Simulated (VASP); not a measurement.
# MgO (Fm-3m) in VASP: notebook

The runs below take MgO through single point, with PBE.

Everything below comes from runs of VASP 6.6.1. Logs are shortened: lines on timing, memory, paths and dates and some standing lists are left out, and cuts for length are marked.

## Step 1: The cell of the first run

Symmetry: Fm-3m, No. 225, cubic system. The conventional cell has a = 4.210 Å, b = 4.210 Å, c = 4.210 Å, α = 90.00°, β = 90.00°, γ = 90.00°. Within 2.8 Å of Mg (site symmetry m-3m) lie 6 O at 2.10 Å. Within 2.8 Å of O (site symmetry m-3m) lie 6 Mg at 2.10 Å.

## Step 2: Single point, PBE

File INCAR:

```
  PREC = Accurate
  ENCUT = 840
  EDIFF = 1E-6
  ISMEAR = 0
  SIGMA = 0.1
  LREAL = False
  LASPH = True
  NELM = 120
  ALGO = Normal
  ISIF = 2
  LWAVE = False
  LCHARG = False
  GGA = PE
  NBANDS = 15
  GGA_COMPAT = False
```

File KPOINTS:

```
regular mesh
0
Gamma
  8 8 8
```

File POSCAR:

```
MgO
1.0
    0.0000000000      2.1050000000      2.1050000000
    2.1050000000      0.0000000000      2.1050000000
    2.1050000000      2.1050000000      0.0000000000
Mg O
1 1
Direct
    0.0000000000      0.0000000000      0.0000000000
    0.5000000000      0.5000000000      0.5000000000
```

Potentials or basis: VASP PAW PBE potentials, release 64 (Mg_sv, O).

Launch:

```console
$ cat potpaw_PBE.64/Mg_sv/POTCAR potpaw_PBE.64/O/POTCAR > POTCAR
$ mpirun -np 1 vasp_std > vasp.out
```

OUTCAR:

```text
PREC = Accurate
   ENCUT = 840
   EDIFF = 1E-6
   ISMEAR = 0
   LREAL = False
   LASPH = True
   NELM = 120
   ISIF = 2
   GGA = PE

 ion  position               nearest neighbor table
   1  0.000  0.000  0.000-   2 2.10   2 2.10   2 2.10   2 2.10   2 2.10   2 2.10
   2  0.500  0.500  0.500-   1 2.10   1 2.10   1 2.10   1 2.10   1 2.10   1 2.10

  LATTYP: Found a face centered cubic cell.
 ALAT       =     4.2100000000

  Lattice vectors:

 A1 = (   0.0000000000,   2.1050000000,   2.1050000000)
 A2 = (   2.1050000000,   0.0000000000,   2.1050000000)
 A3 = (   2.1050000000,   2.1050000000,   0.0000000000)

Analysis of symmetry for initial positions (statically):
=====================================================================
 Subroutine PRICEL returns:
 Original cell was already a primitive cell.

 Routine SETGRP: Setting up the symmetry group for a
 face centered cubic supercell.

 Subroutine GETGRP returns: Found 48 space group operations
 (whereof 48 operations were pure point group operations)
 out of a pool of 48 trial point group operations.

The static configuration has the point symmetry O_h .

Analysis of symmetry for dynamics (positions and initial velocities):
=====================================================================
 Subroutine PRICEL returns:
 Original cell was already a primitive cell.

 Routine SETGRP: Setting up the symmetry group for a
 face centered cubic supercell.

 Subroutine GETGRP returns: Found 48 space group operations
 (whereof 48 operations were pure point group operations)
 out of a pool of 48 trial point group operations.

The dynamic configuration has the point symmetry O_h .

 Subroutine INISYM returns: Found 48 space group operations
 (whereof 48 operations are pure point group operations),
 and found     1 'primitive' translations

----------------------------------------------------------------------------------------

                                     Primitive cell

  volume of cell :      18.6546

  direct lattice vectors                    reciprocal lattice vectors
     0.000000000  2.105000000  2.105000000    -0.237529691  0.237529691  0.237529691
     2.105000000  0.000000000  2.105000000     0.237529691 -0.237529691  0.237529691
     2.105000000  2.105000000  0.000000000     0.237529691  0.237529691 -0.237529691

  length of vectors
     2.976919549  2.976919549  2.976919549     0.411413493  0.411413493  0.411413493

  position of ions in fractional coordinates (direct lattice)
     0.000000000  0.000000000  0.000000000
     0.500000000  0.500000000  0.500000000

  ion indices of the primitive-cell ions
   primitive index   ion index
                 1           1
[... 86 lines left out ...]
   EMIN   =  10.00;   EMAX   =-10.00  energy-range for DOS
   EFERMI =   0.00;   METHOD = LEGACY
   ISMEAR =     0;   SIGMA  =   0.10  broadening in eV -4-tet -1-fermi 0-gaus
   EFERMI_NEDOS =   21; number of points for ismear=-14 and -15
   IALGO  =     38    algorithm
   IMIX   =      4    mixing-type and parameters
     AMIX     =   0.40;   BMIX     =  1.00
     AMIX_MAG =   1.60;   BMIX_MAG =  1.00
  volume/ion in A,a.u.               =       9.33        62.94
  Fermi-wavevector in a.u.,A,eV,Ry     =   1.555438  2.939352 32.917767  2.419388
  Thomas-Fermi vector in A             =   2.659379
   LORBIT       =      0    0 simple, 1 ext, 2 COOP (PROOUT), +10 PAW based schemes
   GGA     = PE    functional components
   LHFCALC =     F    Hartree Fock is set to
   AEXX    =    0.0000 exact exchange contribution
   IVDW    =     0    specifies the selected vdW correction
   LEPSILON=     F    determine dielectric tensor
   LRPA    =     F    only Hartree local field effects (RPA)
 non-spin polarized calculation
 Gauss-broadening in eV      SIGMA  =   0.10
  energy-cutoff  :      840.00
  volume of cell :       18.65
 maximum number of plane-waves:      1056
   NGX = 13   NGY = 13   NGZ = 13

 number of electron      15.9999995 magnetization

 Free energy of the ion-electron system (eV)
  ---------------------------------------------------
  ext. energy  EPLUGINS =         0.00000000
  ---------------------------------------------------
  free energy    TOTEN  =       -11.87379988 eV

  energy without entropy =      -11.87379988  energy(sigma->0) =      -11.87379988

 E-fermi :   3.5493     XC(G=0): -11.3985

 val. band max:        2.9260909338   @ k =   0.0000   0.0000   0.0000
 cond. band min:       7.6801717774   @ k =   0.0000   0.0000   0.0000
 fundamental gap:      4.7540808436
 Fermi energy:         3.5493044135

 k-point     1 :       0.0000    0.0000    0.0000
  band No.  band energies     occupation
      1     -69.3363      2.00000
      2     -36.0613      2.00000
      3     -36.0613      2.00000
      4     -36.0613      2.00000
      5     -14.3297      2.00000
      6       2.9261      2.00000
      7       2.9261      2.00000
      8       2.9261      2.00000
      9       7.6802      0.00000
     10      18.7404      0.00000
     11      18.7404      0.00000
     12      18.7404      0.00000
     13      22.6573      0.00000
     14      24.4399      0.00000
[... 401 lines left out ...]
      2     -36.1349      2.00000
      3     -36.0918      2.00000
      4     -36.0777      2.00000
      5     -12.8760      2.00000
      6      -1.0672      2.00000
      7       0.9978      2.00000
      8       1.9386      2.00000
      9      12.6154      0.00000
     10      15.1477      0.00000
     11      16.4637      0.00000
     12      19.8636      0.00000
     13      23.4800      0.00000
     14      25.0401      0.00000
     15      29.1439      0.00000

 [... further k-points ...]

------------------------ aborting loop because EDIFF is reached ----------------------------------------

  FORCE on cell =-STRESS in cart. coord.  units (eV):
  Direction    XX          YY          ZZ          XY          YZ          ZX
  --------------------------------------------------------------------------------------
  -------------------------------------------------------------------------------------
  Total        0.5857392      0.5857392      0.5857392      0.0000000     -0.0000000      0.0000000
  in kB       50.3070209     50.3070209     50.3070209      0.0000000     -0.0000000      0.0000000
  external PRESSURE =      50.3070209 kB  Pullay stress =       0.0000000 kB

 VOLUME and BASIS-vectors are now :
 -----------------------------------------------------------------------------
  energy-cutoff  :      840.00
  volume of cell :       18.65
      direct lattice vectors                 reciprocal lattice vectors
     0.000000000  2.105000000  2.105000000    -0.237529691  0.237529691  0.237529691
     2.105000000  0.000000000  2.105000000     0.237529691 -0.237529691  0.237529691
     2.105000000  2.105000000  0.000000000     0.237529691  0.237529691 -0.237529691

 POSITION                                       TOTAL-FORCE (eV/Angst)
 -----------------------------------------------------------------------------------
      0.00000      0.00000      0.00000        -0.000000     -0.000000     -0.000000
      2.10500      2.10500      2.10500         0.000000      0.000000      0.000000
 -----------------------------------------------------------------------------------
    total drift:                                0.000000      0.000000      0.000000

  FREE ENERGIE OF THE ION-ELECTRON SYSTEM (eV)
  ---------------------------------------------------
  free  energy   TOTEN  =       -11.8737998816 eV

  energy  without entropy=      -11.8737998816  energy(sigma->0) =      -11.87379988
```

OSZICAR:

```text
N       E                     dE             d eps       ncg     rms          rms(c)
DAV:   1     0.151356812262E+03    0.15136E+03   -0.13394E+04   870   0.176E+03
DAV:   2    -0.828259208783E+01   -0.15964E+03   -0.15233E+03  1031   0.427E+02
DAV:   3    -0.134050458329E+02   -0.51225E+01   -0.50991E+01  1170   0.745E+01
DAV:   4    -0.134775737932E+02   -0.72528E-01   -0.72521E-01   961   0.874E+00
DAV:   5    -0.134788705019E+02   -0.12967E-02   -0.12967E-02  1115   0.997E-01    0.860E+00
DAV:   6    -0.118963845925E+02    0.15825E+01   -0.25723E+00   926   0.148E+01    0.282E+00
DAV:   7    -0.118842068273E+02    0.12178E-01   -0.13673E-01  1045   0.348E+00    0.172E+00
DAV:   8    -0.118747595272E+02    0.94473E-02   -0.38346E-02  1052   0.223E+00    0.337E-01
DAV:   9    -0.118736072703E+02    0.11523E-02   -0.35592E-03   989   0.552E-01    0.991E-02
DAV:  10    -0.118738121071E+02   -0.20484E-03   -0.28247E-04  1073   0.178E-01    0.480E-02
DAV:  11    -0.118737999739E+02    0.12133E-04   -0.25417E-05  1052   0.490E-02    0.593E-03
DAV:  12    -0.118737998816E+02    0.92336E-07   -0.56640E-07   827   0.998E-03
   1 F= -.11873800E+02 E0= -.11873800E+02  d E =-.448222E-20
```

stdout:

```text
POSCAR found type information on POSCAR MgO
 POSCAR found :  2 types and       2 ions
 scaLAPACK will be used
 LDA part: xc-table for (Slater+PW92), standard interpolation
 POSCAR, INCAR and KPOINTS ok, starting setup
 FFT: planning ... GRIDC
 FFT: planning ... GRID_SOFT
 FFT: planning ... GRID
 WAVECAR not read
 entering main loop
```

Wall time 12 s (1 thread of AMD EPYC 7R13 (Zen 3), shared host); peak memory 0.13 GiB.

What came out:

* Free energy: -11.8738 eV
* Pressure: 5.0 GPa
* Band gap on the k mesh: 4.75 eV

Caveat: the cell stands under pressure.

## Step 3: Single point, PBE

File INCAR:

```
PREC = Accurate
ENCUT = 840
EDIFF = 1E-6
ISMEAR = 0
SIGMA = 0.02
LREAL = F
LASPH = T
NELM = 120
ALGO = Normal
ISIF = 2
LWAVE = F
LCHARG = T
GGA = PE
LELF = T
LVHAR = T
NBANDS = 15
GGA_COMPAT = F
```

File KPOINTS:

```
Automatic mesh
0
Gamma
  12 12 12
```

POSCAR is that of step 2.

Potentials or basis: VASP PAW PBE potentials, release 64 (Mg_sv, O).

Launch:

```console
$ cat potpaw_PBE.64/Mg_sv/POTCAR potpaw_PBE.64/O/POTCAR > POTCAR
$ mpirun -np 1 vasp_std > vasp.out
```

OUTCAR:

```text
PREC = Accurate
   ENCUT = 840
   EDIFF = 1E-6
   ISMEAR = 0
   LREAL = F
   LASPH = T
   NELM = 120
   ISIF = 2
   GGA = PE

 ion  position               nearest neighbor table
   1  0.000  0.000  0.000-   2 2.10   2 2.10   2 2.10   2 2.10   2 2.10   2 2.10
   2  0.500  0.500  0.500-   1 2.10   1 2.10   1 2.10   1 2.10   1 2.10   1 2.10

  LATTYP: Found a face centered cubic cell.
 ALAT       =     4.2100000000

  Lattice vectors:

 A1 = (   0.0000000000,   2.1050000000,   2.1050000000)
 A2 = (   2.1050000000,   0.0000000000,   2.1050000000)
 A3 = (   2.1050000000,   2.1050000000,   0.0000000000)

Analysis of symmetry for initial positions (statically):
=====================================================================
 Subroutine PRICEL returns:
 Original cell was already a primitive cell.

 Routine SETGRP: Setting up the symmetry group for a
 face centered cubic supercell.

 Subroutine GETGRP returns: Found 48 space group operations
 (whereof 48 operations were pure point group operations)
 out of a pool of 48 trial point group operations.

The static configuration has the point symmetry O_h .

Analysis of symmetry for dynamics (positions and initial velocities):
=====================================================================
 Subroutine PRICEL returns:
 Original cell was already a primitive cell.

 Routine SETGRP: Setting up the symmetry group for a
 face centered cubic supercell.

 Subroutine GETGRP returns: Found 48 space group operations
 (whereof 48 operations were pure point group operations)
 out of a pool of 48 trial point group operations.

The dynamic configuration has the point symmetry O_h .

 Subroutine INISYM returns: Found 48 space group operations
 (whereof 48 operations are pure point group operations),
 and found     1 'primitive' translations

----------------------------------------------------------------------------------------

                                     Primitive cell

  volume of cell :      18.6546

[... 118 lines left out ...]
   LRPA    =     F    only Hartree local field effects (RPA)
 non-spin polarized calculation
 Gauss-broadening in eV      SIGMA  =   0.02
  energy-cutoff  :      840.00
  volume of cell :       18.65
 maximum number of plane-waves:      1056
   NGX = 13   NGY = 13   NGZ = 13

 number of electron      15.9999995 magnetization

 Free energy of the ion-electron system (eV)
  ---------------------------------------------------
  ext. energy  EPLUGINS =         0.00000000
  ---------------------------------------------------
  free energy    TOTEN  =       -11.87384842 eV

  energy without entropy =      -11.87384842  energy(sigma->0) =      -11.87384842

 E-fermi :   3.2468     XC(G=0): -11.3985

 val. band max:        2.9260534034   @ k =   0.0000   0.0000   0.0000
 cond. band min:       7.6801505856   @ k =   0.0000   0.0000   0.0000
 fundamental gap:      4.7540971822
 Fermi energy:         3.2468455275

 k-point     1 :       0.0000    0.0000    0.0000
  band No.  band energies     occupation
      1     -69.3363      2.00000
      2     -36.0613      2.00000
      3     -36.0613      2.00000
      4     -36.0613      2.00000
      5     -14.3297      2.00000
      6       2.9261      2.00000
      7       2.9261      2.00000
      8       2.9261      2.00000
      9       7.6802      0.00000
     10      18.7404      0.00000
     11      18.7404      0.00000
     12      18.7404      0.00000
     13      22.6573      0.00000
     14      24.4399      0.00000
[... 401 lines left out ...]
      2     -36.1395      2.00000
      3     -36.0853      2.00000
      4     -36.0735      2.00000
      5     -12.9354      2.00000
      6      -1.2830      2.00000
      7       1.3514      2.00000
      8       2.1420      2.00000
      9      11.9948      0.00000
     10      15.3078      0.00000
     11      17.1632      0.00000
     12      19.9093      0.00000
     13      23.6245      0.00000
     14      25.3061      0.00000
     15      27.1844      0.00000

 [... further k-points ...]

------------------------ aborting loop because EDIFF is reached ----------------------------------------

  FORCE on cell =-STRESS in cart. coord.  units (eV):
  Direction    XX          YY          ZZ          XY          YZ          ZX
  --------------------------------------------------------------------------------------
  -------------------------------------------------------------------------------------
  Total        0.5861114      0.5861114      0.5861114      0.0000000      0.0000000     -0.0000000
  in kB       50.3389876     50.3389876     50.3389876      0.0000000      0.0000000     -0.0000000
  external PRESSURE =      50.3389876 kB  Pullay stress =       0.0000000 kB

 VOLUME and BASIS-vectors are now :
 -----------------------------------------------------------------------------
  energy-cutoff  :      840.00
  volume of cell :       18.65
      direct lattice vectors                 reciprocal lattice vectors
     0.000000000  2.105000000  2.105000000    -0.237529691  0.237529691  0.237529691
     2.105000000  0.000000000  2.105000000     0.237529691 -0.237529691  0.237529691
     2.105000000  2.105000000  0.000000000     0.237529691  0.237529691 -0.237529691

 POSITION                                       TOTAL-FORCE (eV/Angst)
 -----------------------------------------------------------------------------------
      0.00000      0.00000      0.00000         0.000000      0.000000      0.000000
      2.10500      2.10500      2.10500        -0.000000     -0.000000     -0.000000
 -----------------------------------------------------------------------------------
    total drift:                                0.000000      0.000000      0.000000

  FREE ENERGIE OF THE ION-ELECTRON SYSTEM (eV)
  ---------------------------------------------------
  free  energy   TOTEN  =       -11.8738484154 eV

  energy  without entropy=      -11.8738484154  energy(sigma->0) =      -11.87384842
```

Run time: 30 s. Hardware: 1 thread of Intel Xeon Platinum 8259CL at 2.50GHz (Skylake/Cascade Lake), shared host; peak memory 0.18 GiB.

Results:

```yaml
Free_energy: -11.8738 eV
Pressure: 5.0 GPa
Band_gap_on_the_k_mesh: 4.75 eV
```

Caveat: the cell stands under pressure.

## Step 4: Single point, PBE

File INCAR:

```
SYSTEM = MgO
PREC = Accurate
ENCUT = 840
EDIFF = 1E-6
ISMEAR = 0
SIGMA = 0.02
LREAL = .FALSE.
LASPH = .TRUE.
NELM = 120
ALGO = Normal
ISIF = 2
LWAVE = .FALSE.
LCHARG = .TRUE.
GGA = PE
LELF = .TRUE.
LVHAR = .TRUE.
NBANDS = 15
GGA_COMPAT = .FALSE.
```

File KPOINTS:

```
regular mesh
0
G
  16 16 16
  0 0 0
```

POSCAR is that of step 3.

Launch:

```console
$ cat potpaw_PBE.64/Mg_sv/POTCAR potpaw_PBE.64/O/POTCAR > POTCAR
$ mpirun -np 1 vasp_std > vasp.out
```

It took 35 s on 1 thread of Intel Xeon Platinum 8488C (Sapphire Rapids), shared host; peak memory 0.21 GiB.

It converged, with:

| Property | Result |
| --- | --- |
| Free energy | -11.8738 eV |
| Pressure | 5.0 GPa |
| Band gap on the k mesh | 4.75 eV |

Levels at points of the mesh, in eV from the valence-band top:
| k point | band 4 | band 5 | band 6 | band 7 | band 8 | band 9 | band 10 | band 11 | band 12 | band 13 |
| --- | --- | --- | --- | --- | --- | --- | --- | --- | --- | --- |
| (0.00, 0.00, 0.00) | -38.99 | -17.26 | 0.00 | 0.00 | 0.00 | 4.75 | 15.81 | 15.81 | 15.81 | 19.73 |
| (0.50, 0.00, 0.00) | -39.00 | -15.94 | -4.62 | -0.66 | -0.66 | 7.92 | 12.63 | 16.35 | 16.35 | 20.97 |
| (0.50, 0.50, 0.00) | -39.02 | -15.72 | -4.06 | -1.34 | -1.34 | 9.13 | 10.02 | 13.12 | 19.02 | 19.02 |

Caveat: the cell stands under pressure.

## Step 5: Single point, PBE

File INCAR:

```
PREC = Accurate ; ENCUT = 840
EDIFF = 1E-6 ; ISMEAR = 0
SIGMA = 0.02 ; LREAL = False
LASPH = True ; NELM = 120
ALGO = Normal ; ISIF = 2
LWAVE = False ; LCHARG = False
GGA = PE ; NBANDS = 15
GGA_COMPAT = False
```

File KPOINTS:

```
Automatic mesh
0
Gamma
  4 4 4
```

POSCAR is that of step 4.

Launch:

```console
$ cat potpaw_PBE.64/Mg_sv/POTCAR potpaw_PBE.64/O/POTCAR > POTCAR
$ mpirun -np 1 vasp_std > vasp.out
```

Wall time 5.5 s (1 thread of Intel Xeon Platinum 8488C (Sapphire Rapids), shared host); peak memory 0.15 GiB.

The run converged. Its results:

| Item | Value |
| --- | --- |
| Free energy | -11.8611 eV |
| Pressure | 5.0 GPa |
| Band gap on the k mesh | 4.75 eV |

Levels at points of the mesh, in eV from the valence-band top:
| k point | band 5 | band 6 | band 7 | band 8 | band 9 | band 10 | band 11 | band 12 |
| --- | --- | --- | --- | --- | --- | --- | --- | --- |
| (0.00, 0.00, 0.00) | -17.26 | 0.00 | 0.00 | 0.00 | 4.75 | 15.80 | 15.80 | 15.80 |
| (0.50, 0.00, 0.00) | -15.94 | -4.62 | -0.66 | -0.66 | 7.91 | 12.63 | 16.33 | 16.33 |
| (0.50, 0.50, 0.00) | -15.72 | -4.06 | -1.34 | -1.34 | 9.12 | 10.01 | 13.11 | 19.01 |

Caveat: the k points lie up to 0.65 Å⁻¹ apart.

## Step 6: The runs side by side

```csv
k mesh,smearing,gap on the mesh (eV),pressure (GPa)
8 × 8 × 8,gaussian 0.1 eV,4.75,5.0
12 × 12 × 12,gaussian 0.02 eV,4.75,5.0
16 × 16 × 16,gaussian 0.02 eV,4.75,5.0
4 × 4 × 4,gaussian 0.02 eV,4.75,5.0
```

Alike in all rows: task single point; level PBE; potentials or basis VASP PAW PBE potentials, release 64 (Mg_sv, O); no spin polarisation; cell as given; cutoff (eV) 840.

Caveats: some runs use coarse meshes; the cell stands under pressure (at least some runs).

Total energies depend on the potentials used, so only differences within one code and one set of settings carry meaning.
